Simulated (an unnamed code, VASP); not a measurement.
N in VASP and in the unnamed code

```
N
1.0
     5.76162    0.00000    0.00000
     0.00000    5.93710    0.00000
     0.00000    0.00000    5.84936
N
4
Direct
  0.00006 0.00006 0.00006
  0.49994 0.99994 0.50006
  0.50006 0.49994 0.99994
  0.99994 0.50006 0.49994
```

Change from the starting cell: strain -0.0150 x Voigt [1, -1, 0, 0, 0, 0], atoms carried along.

Alike in both runs: task single point; functional PBEsol; k mesh 4 × 4 × 4; occupations gaussian, width 0.05 eV; collinear spin.

|  | VASP | unnamed code |
| --- | --- | --- |
| version | VASP 6.6.1 | unnamed code |
| potentials or method | VASP PAW PBE potentials, release 64 (N) | scalar-relativistic, plane waves, PAW |
| plane-wave cutoff (eV) | 520 | 420 |
| valence electrons in the cell | 20 | 20 |

|  | VASP | unnamed code | unnamed code less VASP |
| --- | --- | --- | --- |
| gap on the k mesh at the Fermi level (eV) | 3.34 | 3.34 | -0.001 |
| least direct gap on the mesh (eV) | 3.39 | 3.39 | -0.001 |
| pressure (GPa) | 0.0 | 0.1 | +0.05 |
| net moment per atom (μB) | 3.00 | 3.00 | 0.000 |
| size of the moment on the site where the two differ most (μB) | 1.94 | 2.94 | +1.000 |

VASP's potentials were made for PBE, not for PBEsol. Site moments also hang on the region over which each program counts them.

How long it took:

- unnamed code: 20 s of wall time on 1 thread of an Arm Neoverse V2, started by `dft run input.yaml --threads 1 --pin off --max-ram 2560MiB --backend cpu --events-out ev --progress --plain --runs-dir out`.

Each run was timed once on a shared host, so it is rough. A run may also have computed things that aren't shown. The unnamed code was a development build. These times show the scale of the cost.
